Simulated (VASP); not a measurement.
# W3O (Ama2) in VASP: further runs

The runs below take W3O through single point, with PBEsol.

All numbers are computed with VASP 6.6.1; they aren't measurements. Logs are shortened: lines on timing, memory, paths and dates and some standing lists are left out, and cuts for length are marked.

## Step 1: The cell of the first run

It takes space group Ama2 (No. 40, orthorhombic). Conventional cell: a = 4.831 Å, b = 6.833 Å, c = 6.833 Å, α = 90.00°, β = 90.00°, γ = 90.00°. Within 3.2 Å of W (site symmetry m) lie 10 W at 2.42 to 2.96 Å and 4 O at 2.68 to 2.76 Å. W (site symmetry 2) has 10 W at 2.42 to 2.96 Å and 4 O at 2.66 to 2.74 Å within 3.2 Å. Within 3.2 Å of W (site symmetry m) lie 10 W at 2.42 to 2.96 Å and 4 O at 2.64 to 2.72 Å. Within 3.5 Å of O (site symmetry m) lie 12 W at 2.64 to 2.76 Å.

## Step 2: Single point, PBEsol (atoms displaced along a vibrational mode)

INCAR

```
ALGO = Normal
EDIFF = 1E-7
ENCUT = 520
GGA = PS
ISIF = 2
ISMEAR = 0
LASPH = T
LCHARG = F
LREAL = F
LWAVE = F
NBANDS = 58
NELM = 80
PREC = Accurate
SIGMA = 0.15
```

KPOINTS

```
k-points
0
Gamma
  8 8 8
```

POSCAR

```
W3O
1.0
    4.8313496660      0.0000000000      0.0000000000
    0.0000000000      4.8313496660      0.0000000000
    0.0000000000      0.0000000000      4.8313496660
W O
6 2
Direct
    0.4997589437      0.7500000000      0.0000000000
    0.0002410563      0.4997589437      0.7500000000
    0.2500000000      0.0002410563      0.5000000000
    0.4997589437      0.2500000000      0.0000000000
    0.0002410563      0.4997589437      0.2500000000
    0.7500000000      0.0002410563      0.5000000000
    0.4904867286      0.4904867286      0.5000000000
    0.0095132714      0.0095132714      0.0000000000
```

Potentials or basis: VASP PAW PBE potentials, release 64 (W_sv, O).

Run with:

```
$ cat potpaw_PBE.64/W_sv/POTCAR potpaw_PBE.64/O/POTCAR > POTCAR
$ mpirun -np 1 vasp_std > vasp.out
```

OUTCAR:

```text
EDIFF = 1E-7
   ENCUT = 520
   GGA = PS
   ISIF = 2
   ISMEAR = 0
   LASPH = T
   LREAL = F
   NELM = 80
   PREC = Accurate

 ion  position               nearest neighbor table
   1  0.500  0.750  0.000-   4 2.42   4 2.42   8 2.68   7 2.72   7 2.72   2 2.96   5 2.96   3 2.96
                             3 2.96   6 2.96   6 2.96   5 2.96   2 2.96
   2  0.000  0.500  0.750-   5 2.42   5 2.42   8 2.66   7 2.66   3 2.96   4 2.96   6 2.96   1 2.96
                             3 2.96   4 2.96   1 2.96   6 2.96
   3  0.250  0.000  0.500-   6 2.42   6 2.42   7 2.64   8 2.68   8 2.68   7 2.72   2 2.96   5 2.96
                             4 2.96   4 2.96   1 2.96   1 2.96   2 2.96   5 2.96
   4  0.500  0.250  0.000-   1 2.42   1 2.42   8 2.64   7 2.68   7 2.68   8 2.72   2 2.96   5 2.96
                             3 2.96   3 2.96   6 2.96   6 2.96   2 2.96   5 2.96
   5  0.000  0.500  0.250-   2 2.42   2 2.42   8 2.66   7 2.66   4 2.96   3 2.96   6 2.96   1 2.96
                             3 2.96   4 2.96   1 2.96   6 2.96
   6  0.750  0.000  0.500-   3 2.42   3 2.42   7 2.68   8 2.72   8 2.72   2 2.96   5 2.96   4 2.96
                             4 2.96   1 2.96   1 2.96   5 2.96   2 2.96
   7  0.490  0.490  0.500-   3 2.64   2 2.66   5 2.66   6 2.68   4 2.68   4 2.68   1 2.72   1 2.72
                             3 2.72
   8  0.010  0.010  0.000-   4 2.64   2 2.66   5 2.66   1 2.68   3 2.68   3 2.68   6 2.72   6 2.72
                             4 2.72

  LATTYP: Found a simple cubic cell.
 ALAT       =     4.8313496660

  Lattice vectors:

 A1 = (   4.8313496660,   0.0000000000,   0.0000000000)
 A2 = (   0.0000000000,   4.8313496660,   0.0000000000)
 A3 = (   0.0000000000,   0.0000000000,   4.8313496660)

Analysis of symmetry for initial positions (statically):
=====================================================================
 Subroutine PRICEL returns:
 Original cell was already a primitive cell.

 Routine SETGRP: Setting up the symmetry group for a
 simple cubic supercell.

 Subroutine GETGRP returns: Found  4 space group operations
 (whereof  2 operations were pure point group operations)
 out of a pool of 48 trial point group operations.

The static configuration has the point symmetry C_1h.
 The point group associated with its full space group is C_2v.

Analysis of symmetry for dynamics (positions and initial velocities):
=====================================================================
 Subroutine PRICEL returns:
 Original cell was already a primitive cell.

 Routine SETGRP: Setting up the symmetry group for a
 simple cubic supercell.

 Subroutine GETGRP returns: Found  4 space group operations
 (whereof  2 operations were pure point group operations)
 out of a pool of 48 trial point group operations.

The dynamic configuration has the point symmetry C_1h.
 The point group associated with its full space group is C_2v.

 Subroutine INISYM returns: Found  4 space group operations
 (whereof  2 operations are pure point group operations),
 and found     1 'primitive' translations

----------------------------------------------------------------------------------------

                                     Primitive cell

  volume of cell :     112.7731

  direct lattice vectors                    reciprocal lattice vectors
     4.831349666  0.000000000  0.000000000     0.206981500  0.000000000  0.000000000
     0.000000000  4.831349666  0.000000000     0.000000000  0.206981500  0.000000000
     0.000000000  0.000000000  4.831349666     0.000000000  0.000000000  0.206981500

  length of vectors
     4.831349666  4.831349666  4.831349666     0.206981500  0.206981500  0.206981500

  position of ions in fractional coordinates (direct lattice)
     0.499758944  0.750000000  0.000000000
     0.000241056  0.499758944  0.750000000
     0.250000000  0.000241056  0.500000000
     0.499758944  0.250000000  0.000000000
     0.000241056  0.499758944  0.250000000
     0.750000000  0.000241056  0.500000000
     0.490486729  0.490486729  0.500000000
     0.009513271  0.009513271  0.000000000

  ion indices of the primitive-cell ions
   primitive index   ion index
                 1           1
                 2           2
                 3           3
                 4           4
                 5           5
                 6           6
                 7           7
                 8           8

----------------------------------------------------------------------------------------

 KPOINTS: k-points

Automatic generation of k-mesh.
 Grid dimensions read from file:
 generate k-points for:    8    8    8

 Generating k-lattice:

  Cartesian coordinates                     Fractional coordinates (reciprocal lattice)
     0.025872687  0.000000000  0.000000000     0.125000000  0.000000000  0.000000000
     0.000000000  0.025872687  0.000000000     0.000000000  0.125000000  0.000000000
     0.000000000  0.000000000  0.025872687     0.000000000  0.000000000  0.125000000

  Length of vectors
     0.025872687  0.025872687  0.025872687

  Shift w.r.t. Gamma in fractional coordinates (k-lattice)
     0.000000000  0.000000000  0.000000000

 Subroutine IBZKPT returns following result:
 ===========================================

 Found    105 irreducible k-points:

 Following reciprocal coordinates:
            Coordinates               Weight
  0.000000  0.000000  0.000000      1.000000
  0.125000  0.000000  0.000000      4.000000
  0.000000  0.000000  0.125000      2.000000
  0.250000  0.000000  0.000000      4.000000
  0.000000  0.000000  0.250000      2.000000
  0.375000  0.000000  0.000000      4.000000
[... 16 lines left out ...]
  0.125000  0.000000  0.500000      4.000000
  0.250000  0.250000  0.000000      2.000000
 [... further k-points ...]
   k-points           NKPTS =    105   k-points in BZ     NKDIM =    105   number of bands    NBANDS=     58
   number of dos      NEDOS =    301   number of ions     NIONS =      8
   total plane-waves  NPLWV =  46656
   dimension x,y,z NGX =    36 NGY =   36 NGZ =   36
   dimension x,y,z NGXF=    72 NGYF=   72 NGZF=   72
   ions per type =               6   2
   NGX,Y,Z   is equivalent  to a cutoff of  12.39, 12.39, 12.39 a.u.
   NGXF,Y,Z  is equivalent  to a cutoff of  24.78, 24.78, 24.78 a.u.
 SYSTEM =  unknown system
   PREC   = accura    normal or accurate (medium, high low for compatibility)
   ISTART =      0    job   : 0-new  1-cont  2-samecut
   ICHARG =      2    charge: 1-file 2-atom 10-const
   ISPIN  =      1    spin polarized calculation?
   LNONCOLLINEAR =      F non collinear calculations
   LSORBIT =      F    spin-orbit coupling
   LASPH  =      T    aspherical Exc in radial PAW
   ENCUT  =  520.0 eV  38.22 Ry    6.18 a.u.   8.98  8.98  8.98*2*pi/ulx,y,z
   NELM   =     80;   NELMIN=  2; NELMDL= -5     # of ELM steps
   EDIFF  = 0.1E-06   stopping-criterion for ELM
   LREAL  =      F    real-space projection
   EDIFFG = 0.1E-05   stopping-criterion for IOM
   NSW    =      0    number of steps for IOM
   IBRION =     -1    ionic relax: 0-MD 1-quasi-New 2-CG
   NFREE  =      0    steps in history (QN), initial steepest desc. (CG)
   ISIF   =      2    stress and relaxation
   ISYM   =      2    0-nonsym 1-usesym 2-fastsym
   POTIM  = 0.5000    time-step for ionic-motion
   TEBEG  =    0.0;   TEEND  =   0.0 temperature during run
   PSTRESS=    0.0 pullay stress
   NELECT =      96.0000    total number of electrons
   NUPDOWN=      -1.0000    fix difference up-down
   EMIN   =  10.00;   EMAX   =-10.00  energy-range for DOS
   EFERMI =   0.00;   METHOD = LEGACY
   ISMEAR =     0;   SIGMA  =   0.15  broadening in eV -4-tet -1-fermi 0-gaus
   EFERMI_NEDOS =   21; number of points for ismear=-14 and -15
   IALGO  =     38    algorithm
   IMIX   =      4    mixing-type and parameters
     AMIX     =   0.40;   BMIX     =  1.00
     AMIX_MAG =   1.60;   BMIX_MAG =  1.00
  volume/ion in A,a.u.               =      14.10        95.13
  Fermi-wavevector in a.u.,A,eV,Ry     =   1.551542  2.931989 32.753053  2.407281
  Thomas-Fermi vector in A             =   2.656046
   LORBIT       =      0    0 simple, 1 ext, 2 COOP (PROOUT), +10 PAW based schemes
   GGA     = PS    functional components
   LHFCALC =     F    Hartree Fock is set to
   AEXX    =    0.0000 exact exchange contribution
   IVDW    =     0    specifies the selected vdW correction
   LEPSILON=     F    determine dielectric tensor
   LRPA    =     F    only Hartree local field effects (RPA)
 non-spin polarized calculation
 Gauss-broadening in eV      SIGMA  =   0.15
  energy-cutoff  :      520.00
  volume of cell :      112.77
 maximum number of plane-waves:      3060
   NGX = 17   NGY = 17   NGZ = 17

 number of electron      95.9999969 magnetization

 Free energy of the ion-electron system (eV)
  ---------------------------------------------------
  ext. energy  EPLUGINS =         0.00000000
  ---------------------------------------------------
  free energy    TOTEN  =       -86.57793873 eV

  energy without entropy =      -86.50098589  energy(sigma->0) =      -86.53946231

 E-fermi :  10.0899     XC(G=0): -13.4043

 val. band max:       10.0871159888   @ k =   0.0000   0.1250   0.1250
 cond. band min:      10.0946715771   @ k =   0.1250   0.1250   0.0000
 fundamental gap:      0.0075555883
 Fermi energy:        10.0899262165

 k-point     1 :       0.0000    0.0000    0.0000
  band No.  band energies     occupation
      1     -64.1035      2.00000
      2     -64.0374      2.00000
      3     -64.0374      2.00000
      4     -63.8014      2.00000
      5     -63.8009      2.00000
      6     -63.8009      2.00000
[... 50 lines left out ...]
     57      13.5787      0.00000
     58      14.1394      0.00000

 k-point     2 :       0.1250    0.0000    0.0000
  band No.  band energies     occupation
      1     -64.0988      2.00000
      2     -64.0393      2.00000
      3     -64.0308      2.00000
      4     -63.8107      2.00000
      5     -63.8015      2.00000
      6     -63.8009      2.00000
[... 50 lines left out ...]
     57      13.3594      0.00000
     58      14.0044      0.00000
[... 1279 lines left out ...]
     57      12.3945      0.00000
     58      12.8935      0.00000

 k-point    24 :       0.2500    0.2500    0.0000
  band No.  band energies     occupation
      1     -64.0727      2.00000
      2     -64.0287      2.00000
      3     -64.0039      2.00000
      4     -63.8418      2.00000
      5     -63.8354      2.00000
      6     -63.8015      2.00000
[... 50 lines left out ...]
     57      13.0101      0.00000
     58      13.5445      0.00000

 [... further k-points ...]
[... 5 lines left out ...]
  --------------------------------------------------------------------------------------
  -------------------------------------------------------------------------------------
  Total        0.6925755      0.6925755      0.7666414      0.0269137      0.0000000      0.0000000
  in kB        9.8394837      9.8394837     10.8917447      0.3823648      0.0000000      0.0000000
  external PRESSURE =      10.1902373 kB  Pullay stress =       0.0000000 kB

 VOLUME and BASIS-vectors are now :
 -----------------------------------------------------------------------------
  energy-cutoff  :      520.00
  volume of cell :      112.77
      direct lattice vectors                 reciprocal lattice vectors
     4.831349666  0.000000000  0.000000000     0.206981500  0.000000000  0.000000000
     0.000000000  4.831349666  0.000000000     0.000000000  0.206981500  0.000000000
     0.000000000  0.000000000  4.831349666     0.000000000  0.000000000  0.206981500

 POSITION                                       TOTAL-FORCE (eV/Angst)
 -----------------------------------------------------------------------------------
      2.41451      3.62351      0.00000        -0.057557     -0.003883     -0.000000
      0.00116      2.41451      3.62351         0.063797     -0.063797     -0.000000
      1.20784      0.00116      2.41567        -0.003315      0.070592     -0.000000
      2.41451      1.20784      0.00000        -0.070592      0.003315     -0.000000
      0.00116      2.41451      1.20784         0.063797     -0.063797      0.000000
      3.62351      0.00116      2.41567         0.003883      0.057557     -0.000000
      2.36971      2.36971      2.41567        -0.230801     -0.230787     -0.000000
      0.04596      0.04596      0.00000         0.230787      0.230801     -0.000000
 -----------------------------------------------------------------------------------
    total drift:                               -0.000005      0.000005      0.000000

  FREE ENERGIE OF THE ION-ELECTRON SYSTEM (eV)
  ---------------------------------------------------
  free  energy   TOTEN  =       -86.5779387347 eV

  energy  without entropy=      -86.5009858944  energy(sigma->0) =      -86.53946231
```

It took 16 min on 1 thread of Intel Xeon 8259CL, shared host; peak memory 0.55 GiB.

What came out:

| Quantity | Value |
| --- | --- |
| Free energy | -86.5779 eV |
| Pressure | 1.0 GPa |
| Largest force | 0.326 eV/Å |
| Band gap on the k mesh | zero (bands 48 and 49 overlap by 0.93 eV) |

Forces in eV/Å, atoms in the order of the input:
```
W   -0.058 -0.004  0.000
W    0.064 -0.064  0.000
W   -0.003  0.071  0.000
W   -0.071  0.003  0.000
W    0.064 -0.064  0.000
W    0.004  0.058  0.000
O   -0.231 -0.231  0.000
O    0.231  0.231  0.000
```

Caveat: the cell differs from its parent crystal (atoms displaced along a vibrational mode); the PAW data sets were made with another functional, which shifts forces and pressure a little; spin-orbit coupling is left out, which moves the levels of the heavy elements.

## Step 3: Single point, PBEsol (atoms displaced along a vibrational mode)

INCAR

```
PREC     = Accurate       # precision mode
ENCUT    = 520            # plane-wave cutoff, eV
EDIFF    = 1E-6           # SCF threshold, eV
ISMEAR   = 0              # smearing method
SIGMA    = 0.15           # smearing width, eV
LREAL    = False          # projectors in reciprocal space
LASPH    = True           # aspherical terms in the spheres
NELM     = 100            # most SCF steps
ALGO     = Normal         # electronic algorithm
ISIF     = 2              # what is computed and relaxed
LWAVE    = False          # write WAVECAR
LCHARG   = False          # write CHGCAR
GGA      = PS             # functional
NBANDS   = 58             # bands
```

KPOINTS

```
regular mesh
0
Gamma
  8 8 8
```

POSCAR

```
W3O
1.0
    4.8313496660      0.0000000000      0.0000000000
    0.0000000000      4.8313496660      0.0000000000
    0.0000000000      0.0000000000      4.8313496660
W O
6 2
Direct
    0.4992768311      0.7500000000      0.0000000000
    0.0007231689      0.4992768311      0.7500000000
    0.2500000000      0.0007231689      0.5000000000
    0.4992768311      0.2500000000      0.0000000000
    0.0007231689      0.4992768311      0.2500000000
    0.7500000000      0.0007231689      0.5000000000
    0.4714601857      0.4714601857      0.5000000000
    0.0285398143      0.0285398143      0.0000000000
```

Potentials or basis: VASP PAW PBE potentials, release 64 (W_sv, O).

Run with:

```
$ cat potpaw_PBE.64/W_sv/POTCAR potpaw_PBE.64/O/POTCAR > POTCAR
$ mpirun -np 1 vasp_std > vasp.out
```

Wall time 13 min (1 thread of Intel Xeon 8481C, shared host); peak memory 0.55 GiB.

It converged, with:

- Free energy: -86.7474 eV
- Pressure: 1.3 GPa
- Largest force: 0.949 eV/Å
- Band gap on the k mesh: zero (bands 48 and 49 overlap by 0.79 eV)

Forces in eV/Å, atoms in the order of the input:
```
W   -0.099 -0.034  0.000
W    0.149 -0.149  0.000
W   -0.026  0.208  0.000
W   -0.208  0.026  0.000
W    0.149 -0.149  0.000
W    0.034  0.099  0.000
O   -0.670 -0.673  0.000
O    0.673  0.670  0.000
```

Stress tensor (GPa, compression positive):
```
0.96 0.34 0.00
0.34 0.96 0.00
0.00 0.00 1.87
```

Levels at points of the mesh, in eV from the Fermi level:
```
           k point  band 45  band 46  band 47  band 48  band 49  band 50  band 51  band 52
(0.00, 0.00, 0.00)    -1.42    -0.77     0.06     0.15     0.19     1.27     1.45     1.46
(0.50, 0.00, 0.00)    -1.08    -0.74     0.24     0.38     0.47     0.63     1.04     1.06
(0.00, 0.00, 0.50)    -0.90    -0.90     0.30     0.30     0.67     0.67     1.07     1.07
(0.50, 0.50, 0.00)    -0.92    -0.34    -0.30    -0.25    -0.22    -0.11    -0.06     0.22
(0.00, 0.50, 0.50)    -0.92    -0.34    -0.31    -0.31    -0.19    -0.11    -0.05     0.19
(0.50, 0.50, 0.50)    -0.95    -0.95    -0.88    -0.88    -0.24    -0.24     0.54     0.54
```

Caveat: the cell differs from its parent crystal (atoms displaced along a vibrational mode); the PAW data sets were made with another functional, which shifts forces and pressure a little; spin-orbit coupling is left out, which moves the levels of the heavy elements.
